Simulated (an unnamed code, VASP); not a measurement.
MgZn4O in VASP and in the unnamed code

```
Mg Zn O
1.0
     3.40367   -3.53997    0.00000
     3.40367    3.53997    0.00000
     0.00000    0.00000    3.25203
Mg Zn O
1 4 1
Direct
  0.50000 0.50000 0.00000
  0.79550 0.79550 0.00000
  0.69484 0.30516 0.50000
  0.20450 0.20450 0.00000
  0.30516 0.69484 0.50000
  0.00000 0.00000 0.50000
```

Change from the starting cell: species swapped into the LiFeF4 type (Cmmm, No. 65).

Alike in both runs: task relaxation of cell and atoms; functional PBE; k mesh 3 × 3 × 5; occupations gaussian, width 0.2 eV; no spin polarisation.

```csv
,VASP,unnamed code
version,VASP 6.6.1,unnamed code
potentials or method,"VASP PAW PBE potentials, release 64 (Mg, Zn, O), cutoff 600 eV","scalar-relativistic, plane waves, PAW"
valence electrons in the cell,56,64
```

|  | VASP | unnamed code | unnamed code less VASP |
| --- | --- | --- | --- |
| gap on the k mesh at the Fermi level, each at its own relaxed structure (eV) | none | none | - |
| relaxed volume (Å³/atom) | 19.07 | 19.20 | +0.131 |
| relaxed cell length with the largest relative difference (Å) | 3.207 | 3.224 | +0.0173 |

A gap of «none» marks a metal or a gap that the smearing closes. VASP's potentials hold 56 valence electrons a cell and the unnamed code's 64, so a difference there can come from the potentials and not from the codes.

The k mesh is coarse, so the values compare programs but aren't converged. Noted on VASP's run: the volume moved by over 15 %.

Run times:

|  | VASP | unnamed code |
| --- | --- | --- |
| wall time | not given | 102 s |
| run on | 1 core | 1 thread |
| processor | AMD EPYC 9R45 (Zen 5) | Intel Xeon at 2.5 GHz (Skylake/Cascade Lake) |
| launch command | `mpirun -np 1 vasp_std > vasp.out` | `dft run input.yaml --threads 1 --pin off --max-ram 2560MiB --backend cpu --events-out ev --progress --plain --runs-dir out` |

Each time is that of a single run on a shared host, so it is rough. The unnamed code's time covers its whole relaxation, of 11 steps. The unnamed code was a development build. These times show the scale of the cost.
